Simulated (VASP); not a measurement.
# Li2O (Fm-3m) in VASP: a series of runs

Li2O is run at these levels: PBE; tasks: single point.

Program: VASP 6.6.1. These are calculated values, not measurements. Logs are shortened: lines on timing, memory, paths and dates and some standing lists are left out, and cuts for length are marked.

**1. The cell of the first run**

Symmetry: Fm-3m, No. 225, cubic system. The conventional cell has a = 4.546 Å, b = 4.546 Å, c = 4.546 Å, α = 90.00°, β = 90.00°, γ = 90.00°. O (site symmetry m-3m) has 8 Li at 1.97 Å within 2.6 Å. Li (site symmetry -43m) has 4 O at 1.97 Å and 6 Li at 2.27 Å within 2.6 Å.

**2. Single point, PBE**

File INCAR:

```
PREC = Accurate
ENCUT = 750
EDIFF = 1E-6
ISMEAR = 0
SIGMA = 0.01
LREAL = F
LASPH = T
NELM = 120
ALGO = Normal
ISIF = 2
LWAVE = F
LCHARG = T
GGA = PE
LELF = T
LVHAR = T
NBANDS = 13
GGA_COMPAT = F
```

File KPOINTS:

```
Automatic mesh
0
Gamma
  2 2 2
```

File POSCAR:

```
Li2O
1.0
    0.0000000000      2.2728699200      2.2728699200
    2.2728699200      0.0000000000      2.2728699200
    2.2728699200      2.2728699200      0.0000000000
O Li
1 2
Direct
    0.0000000000      0.0000000000      0.0000000000
    0.2500000000      0.2500000000      0.2500000000
    0.7500000000      0.7500000000      0.7500000000
```

Potentials or basis: VASP PAW PBE potentials, release 64 (O, Li_sv).

Started as:

```sh
$ cat potpaw_PBE.64/O/POTCAR potpaw_PBE.64/Li_sv/POTCAR > POTCAR
$ mpirun -np 1 vasp_std > vasp.out
```

OUTCAR:

```text
PREC = Accurate
   ENCUT = 750
   EDIFF = 1E-6
   ISMEAR = 0
   LREAL = F
   LASPH = T
   NELM = 120
   ISIF = 2
   GGA = PE

 ion  position               nearest neighbor table
   1  0.000  0.000  0.000-   2 1.97   3 1.97   3 1.97   3 1.97   3 1.97   2 1.97   2 1.97   2 1.97

   2  0.250  0.250  0.250-   1 1.97   1 1.97   1 1.97   1 1.97   3 2.27   3 2.27   3 2.27   3 2.27
                             3 2.27   3 2.27
   3  0.750  0.750  0.750-   1 1.97   1 1.97   1 1.97   1 1.97   2 2.27   2 2.27   2 2.27   2 2.27
                             2 2.27   2 2.27

  LATTYP: Found a face centered cubic cell.
 ALAT       =     4.5457398400

  Lattice vectors:

 A1 = (   0.0000000000,   2.2728699200,   2.2728699200)
 A2 = (   2.2728699200,   0.0000000000,   2.2728699200)
 A3 = (   2.2728699200,   2.2728699200,   0.0000000000)

Analysis of symmetry for initial positions (statically):
=====================================================================
 Subroutine PRICEL returns:
 Original cell was already a primitive cell.

 Routine SETGRP: Setting up the symmetry group for a
 face centered cubic supercell.

 Subroutine GETGRP returns: Found 48 space group operations
 (whereof 48 operations were pure point group operations)
 out of a pool of 48 trial point group operations.

The static configuration has the point symmetry O_h .

Analysis of symmetry for dynamics (positions and initial velocities):
=====================================================================
 Subroutine PRICEL returns:
 Original cell was already a primitive cell.

 Routine SETGRP: Setting up the symmetry group for a
 face centered cubic supercell.

 Subroutine GETGRP returns: Found 48 space group operations
 (whereof 48 operations were pure point group operations)
 out of a pool of 48 trial point group operations.

The dynamic configuration has the point symmetry O_h .

 Subroutine INISYM returns: Found 48 space group operations
 (whereof 48 operations are pure point group operations),
 and found     1 'primitive' translations

----------------------------------------------------------------------------------------

                                     Primitive cell

  volume of cell :      23.4830

  direct lattice vectors                    reciprocal lattice vectors
     0.000000000  2.272869920  2.272869920    -0.219986193  0.219986193  0.219986193
     2.272869920  0.000000000  2.272869920     0.219986193 -0.219986193  0.219986193
     2.272869920  2.272869920  0.000000000     0.219986193  0.219986193 -0.219986193

  length of vectors
     3.214323466  3.214323466  3.214323466     0.381027263  0.381027263  0.381027263

  position of ions in fractional coordinates (direct lattice)
     0.000000000  0.000000000  0.000000000
     0.250000000  0.250000000  0.250000000
     0.750000000  0.750000000  0.750000000

  ion indices of the primitive-cell ions
   primitive index   ion index
                 1           1
                 2           2
                 3           3

----------------------------------------------------------------------------------------

 KPOINTS: Automatic mesh

Automatic generation of k-mesh.
 Grid dimensions read from file:
 generate k-points for:    2    2    2

 Generating k-lattice:

  Cartesian coordinates                     Fractional coordinates (reciprocal lattice)
    -0.109993096  0.109993096  0.109993096     0.500000000  0.000000000  0.000000000
     0.109993096 -0.109993096  0.109993096     0.000000000  0.500000000  0.000000000
     0.109993096  0.109993096 -0.109993096     0.000000000  0.000000000  0.500000000

  Length of vectors
     0.190513631  0.190513631  0.190513631

  Shift w.r.t. Gamma in fractional coordinates (k-lattice)
     0.000000000  0.000000000  0.000000000

 Subroutine IBZKPT returns following result:
 ===========================================

 Found      3 irreducible k-points:

 Following reciprocal coordinates:
            Coordinates               Weight
  0.000000  0.000000  0.000000      1.000000
  0.500000  0.000000  0.000000      4.000000
  0.500000  0.500000  0.000000      3.000000
   k-points           NKPTS =      3   k-points in BZ     NKDIM =      3   number of bands    NBANDS=     13
   number of dos      NEDOS =    301   number of ions     NIONS =      3
   total plane-waves  NPLWV =  27000
   dimension x,y,z NGX =    30 NGY =   30 NGZ =   30
   dimension x,y,z NGXF=    60 NGYF=   60 NGZF=   60
   ions per type =               1   2
   NGX,Y,Z   is equivalent  to a cutoff of  15.52, 15.52, 15.52 a.u.
   NGXF,Y,Z  is equivalent  to a cutoff of  31.03, 31.03, 31.03 a.u.
 SYSTEM =  unknown system
   PREC   = accura    normal or accurate (medium, high low for compatibility)
   ISTART =      0    job   : 0-new  1-cont  2-samecut
   ICHARG =      2    charge: 1-file 2-atom 10-const
   ISPIN  =      1    spin polarized calculation?
   LNONCOLLINEAR =      F non collinear calculations
   LSORBIT =      F    spin-orbit coupling
   LASPH  =      T    aspherical Exc in radial PAW
   ENCUT  =  750.0 eV  55.12 Ry    7.42 a.u.   7.18  7.18  7.18*2*pi/ulx,y,z
   NELM   =    120;   NELMIN=  2; NELMDL= -5     # of ELM steps
   EDIFF  = 0.1E-05   stopping-criterion for ELM
   LREAL  =      F    real-space projection
   EDIFFG = 0.1E-04   stopping-criterion for IOM
   NSW    =      0    number of steps for IOM
   IBRION =     -1    ionic relax: 0-MD 1-quasi-New 2-CG
   NFREE  =      0    steps in history (QN), initial steepest desc. (CG)
   ISIF   =      2    stress and relaxation
   ISYM   =      2    0-nonsym 1-usesym 2-fastsym
   POTIM  = 0.5000    time-step for ionic-motion
   TEBEG  =    0.0;   TEEND  =   0.0 temperature during run
   PSTRESS=    0.0 pullay stress
   NELECT =      12.0000    total number of electrons
   NUPDOWN=      -1.0000    fix difference up-down
   EMIN   =  10.00;   EMAX   =-10.00  energy-range for DOS
   EFERMI =   0.00;   METHOD = LEGACY
   ISMEAR =     0;   SIGMA  =   0.01  broadening in eV -4-tet -1-fermi 0-gaus
   EFERMI_NEDOS =   21; number of points for ismear=-14 and -15
   IALGO  =     38    algorithm
   IMIX   =      4    mixing-type and parameters
     AMIX     =   0.40;   BMIX     =  1.00
     AMIX_MAG =   1.60;   BMIX_MAG =  1.00
  volume/ion in A,a.u.               =       7.83        52.82
  Fermi-wavevector in a.u.,A,eV,Ry     =   1.308832  2.473334 23.307351  1.713042
  Thomas-Fermi vector in A             =   2.439472
   LORBIT       =      0    0 simple, 1 ext, 2 COOP (PROOUT), +10 PAW based schemes
   GGA     = PE    functional components
   LHFCALC =     F    Hartree Fock is set to
   AEXX    =    0.0000 exact exchange contribution
   IVDW    =     0    specifies the selected vdW correction
   LEPSILON=     F    determine dielectric tensor
   LRPA    =     F    only Hartree local field effects (RPA)
 non-spin polarized calculation
 Gauss-broadening in eV      SIGMA  =   0.01
  energy-cutoff  :      750.00
  volume of cell :       23.48
 maximum number of plane-waves:      1106
 NGX is ok and might be reduce to    30
   NGX = 15   NGY = 15   NGZ = 15

 number of electron      12.0000003 magnetization

 Free energy of the ion-electron system (eV)
  ---------------------------------------------------
  ext. energy  EPLUGINS =         0.00000000
  ---------------------------------------------------
  free energy    TOTEN  =       -13.92132071 eV

  energy without entropy =      -13.92132071  energy(sigma->0) =      -13.92132071

 E-fermi :   2.0960     XC(G=0):  -9.8693

 val. band max:        1.9094605207   @ k =   0.0000   0.0000   0.0000
 cond. band min:       6.7914800973   @ k =   0.5000   0.5000   0.0000
 fundamental gap:      4.8820195765
 Fermi energy:         2.0959873112

 k-point     1 :       0.0000    0.0000    0.0000
  band No.  band energies     occupation
      1     -41.3577      2.00000
      2     -40.9766      2.00000
      3     -13.6198      2.00000
      4       1.9095      2.00000
      5       1.9095      2.00000
      6       1.9095      2.00000
      7       7.3910      0.00000
      8      13.8612      0.00000
      9      13.8612      0.00000
     10      13.8612      0.00000
     11      21.1953      0.00000
     12      21.1953      0.00000
     13      21.1953      0.00000

 k-point     2 :       0.5000    0.0000    0.0000
  band No.  band energies     occupation
      1     -41.1521      2.00000
      2     -41.1508      2.00000
      3     -13.3771      2.00000
      4      -1.0752      2.00000
      5       1.4197      2.00000
      6       1.4197      2.00000
      7      11.3835      0.00000
      8      12.0049      0.00000
      9      13.9932      0.00000
     10      13.9932      0.00000
     11      20.1120      0.00000
     12      20.1120      0.00000
     13      25.3475      0.00000

 k-point     3 :       0.5000    0.5000    0.0000
  band No.  band energies     occupation
      1     -41.2071      2.00000
      2     -41.0832      2.00000
      3     -13.3308      2.00000
      4       0.2110      2.00000
      5       0.3917      2.00000
      6       0.3917      2.00000
      7       6.7915      0.00000
      8      15.7656      0.00000
      9      15.7656      0.00000
     10      17.1562      0.00000
     11      17.9567      0.00000
     12      22.3941      0.00000
     13      25.7436      0.00000

------------------------ aborting loop because EDIFF is reached ----------------------------------------

  FORCE on cell =-STRESS in cart. coord.  units (eV):
  Direction    XX          YY          ZZ          XY          YZ          ZX
  --------------------------------------------------------------------------------------
  -------------------------------------------------------------------------------------
  Total        1.0538790      1.0538790      1.0538790      0.0000000      0.0000000     -0.0000000
  in kB       71.9030963     71.9030963     71.9030963      0.0000000      0.0000000     -0.0000000
  external PRESSURE =      71.9030963 kB  Pullay stress =       0.0000000 kB

 VOLUME and BASIS-vectors are now :
 -----------------------------------------------------------------------------
  energy-cutoff  :      750.00
  volume of cell :       23.48
      direct lattice vectors                 reciprocal lattice vectors
     0.000000000  2.272869920  2.272869920    -0.219986193  0.219986193  0.219986193
     2.272869920  0.000000000  2.272869920     0.219986193 -0.219986193  0.219986193
     2.272869920  2.272869920  0.000000000     0.219986193  0.219986193 -0.219986193

 POSITION                                       TOTAL-FORCE (eV/Angst)
 -----------------------------------------------------------------------------------
      0.00000      0.00000      0.00000        -0.000000      0.000000      0.000000
      1.13643      1.13643      1.13643         0.000000     -0.000000      0.000000
      3.40930      3.40930      3.40930        -0.000000      0.000000     -0.000000
 -----------------------------------------------------------------------------------
    total drift:                                0.000000     -0.000000      0.000000

  FREE ENERGIE OF THE ION-ELECTRON SYSTEM (eV)
  ---------------------------------------------------
  free  energy   TOTEN  =       -13.9213207070 eV

  energy  without entropy=      -13.9213207070  energy(sigma->0) =      -13.92132071
```

Wall time 2.8 s (1 thread of Intel Xeon 6975P-C (Granite Rapids), shared host); peak memory 0.15 GiB.

Results:

* Free energy: -13.9213 eV
* Pressure: 7.2 GPa
* Band gap on the k mesh: 4.88 eV, indirect (least direct gap 5.48 eV)

Caveat: the k points lie up to 1.20 Å⁻¹ apart.

**3. Single point, PBE**

File INCAR:

```
SYSTEM = Li2O
PREC = Accurate ; ENCUT = 750
EDIFF = 1E-6 ; ISMEAR = 0
SIGMA = 0.01 ; LREAL = .False.
LASPH = .True. ; NELM = 120
ALGO = Normal ; ISIF = 2
LWAVE = .False. ; LCHARG = .False.
GGA = PE ; NBANDS = 13
GGA_COMPAT = .False.
```

File KPOINTS:

```
Automatic mesh
0
Gamma
  2 2 2
  0 0 0
```

POSCAR is that of step 2.

Potentials or basis: VASP PAW PBE potentials, release 64 (O, Li_sv).

Started as:

```sh
$ cat potpaw_PBE.64/O/POTCAR potpaw_PBE.64/Li_sv/POTCAR > POTCAR
$ mpirun -np 1 vasp_std > vasp.out
```

Run time: 2.5 s. Hardware: 1 thread of Intel Xeon 6975P-C (Granite Rapids), shared host; peak memory 0.15 GiB.

The run converged. Its results:

* Free energy: -13.9213 eV
* Pressure: 7.2 GPa
* Band gap on the k mesh: 4.88 eV, indirect (least direct gap 5.48 eV)

Levels at points of the mesh, in eV from the valence-band top:
| k point | band 3 | band 4 | band 5 | band 6 | band 7 | band 8 | band 9 | band 10 |
| --- | --- | --- | --- | --- | --- | --- | --- | --- |
| (0.00, 0.00, 0.00) | -15.53 | 0.00 | 0.00 | 0.00 | 5.48 | 11.95 | 11.95 | 11.95 |
| (0.50, 0.00, 0.00) | -15.29 | -2.98 | -0.49 | -0.49 | 9.47 | 10.10 | 12.08 | 12.08 |
| (0.50, 0.50, 0.00) | -15.24 | -1.70 | -1.52 | -1.52 | 4.88 | 13.86 | 13.86 | 15.25 |

Caveat: the k points lie up to 1.20 Å⁻¹ apart.

**4. Single point, PBE**

This run uses another cell than the first one, of 6.94 Å³/atom, 0.887 times its volume.

File INCAR:

```
SYSTEM = Li2O
PREC = Accurate
ENCUT = 750
EDIFF = 1E-6
ISMEAR = 0
SIGMA = 0.01
LREAL = .False.
LASPH = .True.
NELM = 120
ALGO = Normal
ISIF = 2
LWAVE = .False.
LCHARG = .False.
GGA = PE
NBANDS = 13
GGA_COMPAT = .False.
```

File KPOINTS:

```
regular mesh
0
Gamma
  3 3 3
  0 0 0
```

File POSCAR:

```
Li2O
1.0
    0.0000000000      2.1836443700      2.1836443700
    2.1836443700      0.0000000000      2.1836443700
    2.1836443700      2.1836443700      0.0000000000
O Li
1 2
Direct
    0.0000000000      0.0000000000      0.0000000000
    0.2500000000      0.2500000000      0.2500000000
    0.7500000000      0.7500000000      0.7500000000
```

Started as:

```sh
$ cat potpaw_PBE.64/O/POTCAR potpaw_PBE.64/Li_sv/POTCAR > POTCAR
$ mpirun -np 1 vasp_std > vasp.out
```

It took 2.3 s on 1 thread of Intel Xeon 6975P-C (Granite Rapids), shared host; peak memory 0.14 GiB.

It converged, with:

```
Free energy            : -14.1177 eV
Pressure               : 19.4 GPa
Band gap on the k mesh : 6.28 eV, indirect (least direct gap 6.59 eV)
```

Levels at points of the mesh, in eV from the valence-band top:
```tsv
k point	band 4	band 5	band 6	band 7	band 8	band 9
(0.00, 0.00, 0.00)	0.00	0.00	0.00	6.59	12.90	12.90
```

Caveat: the k points lie up to 0.83 Å⁻¹ apart.

**5. Single point, PBE**

This run uses another cell than the first one, of 6.94 Å³/atom, 0.887 times its volume.

File INCAR:

```
PREC     = Accurate       # precision mode
ENCUT    = 750            # plane-wave cutoff, eV
EDIFF    = 1E-6           # SCF threshold, eV
ISMEAR   = 0              # smearing method
SIGMA    = 0.01           # smearing width, eV
LREAL    = F              # projectors in reciprocal space
LASPH    = T              # aspherical terms in the spheres
NELM     = 120            # most SCF steps
ALGO     = Normal         # electronic algorithm
ISIF     = 2              # what is computed and relaxed
LWAVE    = F              # write WAVECAR
LCHARG   = F              # write CHGCAR
GGA      = PE             # functional
NBANDS   = 13             # bands
GGA_COMPAT= F
```

File KPOINTS:

```
regular mesh
0
Gamma
  3 3 3
```

POSCAR is that of step 4.

Started as:

```sh
$ cat potpaw_PBE.64/O/POTCAR potpaw_PBE.64/Li_sv/POTCAR > POTCAR
$ mpirun -np 1 vasp_std > vasp.out
```

It took 2.3 s on 1 thread of Intel Xeon 6975P-C (Granite Rapids), shared host; peak memory 0.14 GiB.

It converged, with:

```
Free energy            : -14.1177 eV
Pressure               : 19.4 GPa
Band gap on the k mesh : 6.28 eV, indirect (least direct gap 6.59 eV)
```

Levels at points of the mesh, in eV from the valence-band top:
| k point | band 3 | band 4 | band 5 | band 6 | band 7 | band 8 | band 9 | band 10 |
| --- | --- | --- | --- | --- | --- | --- | --- | --- |
| (0.00, 0.00, 0.00) | -15.73 | 0.00 | 0.00 | 0.00 | 6.59 | 12.90 | 12.90 | 12.90 |

Caveat: the k points lie up to 0.83 Å⁻¹ apart. PBE gaps usually lie below the measured ones, often by a third to a half.
